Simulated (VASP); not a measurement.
## Al3H: single point with RPBE

Al3H, a slab with vacuum:

```
Al H
1.0
     2.85676    0.00000    0.00000
    -1.42838    2.47403    0.00000
     0.00000    0.00000   20.10138
Al H
3 1
Cartesian
  1.4284 0.8247 4.0000
  0.0000 1.6494 6.3007
  0.0000 0.0000 8.6014
  0.7142 0.4123 10.0123
```

```yaml
Program: VASP 6.6.1
Task: single point
Functional: RPBE
Potentials_or_basis: VASP PAW PBE potentials, release 64 (Al, H)
Cutoff: 400 eV
k_mesh: 9 × 9 × 1
Occupations: gaussian, width 0.1 eV
Spin: no spin polarisation
```

```yaml
Largest_force: 0.304 eV/Å
Band_gap_on_the_k_mesh: zero (bands 5 and 6 overlap by 1.81 eV)
```

Forces in eV/Å, atoms in the order of the input:
```
Al   0.049  0.028 -0.205
Al  -0.017 -0.010  0.303
Al  -0.087 -0.050 -0.123
H    0.055  0.032  0.024
```

Levels at points of the mesh, in eV from the Fermi level:
| k point | band 1 | band 2 | band 3 | band 4 | band 5 | band 6 | band 7 | band 8 | band 9 | band 10 |
| --- | --- | --- | --- | --- | --- | --- | --- | --- | --- | --- |
| (0.00, 0.00, 0.00) | -10.74 | -9.28 | -7.00 | -4.20 | -0.68 | 2.53 | 3.89 | 4.95 | 5.38 | 7.41 |

It took 80 s on 1 thread of Intel Xeon 8481C, on a shared host, peak memory 0.22 GiB.

Caveat: the PAW data sets were made with another functional, which shifts forces and pressure a little.
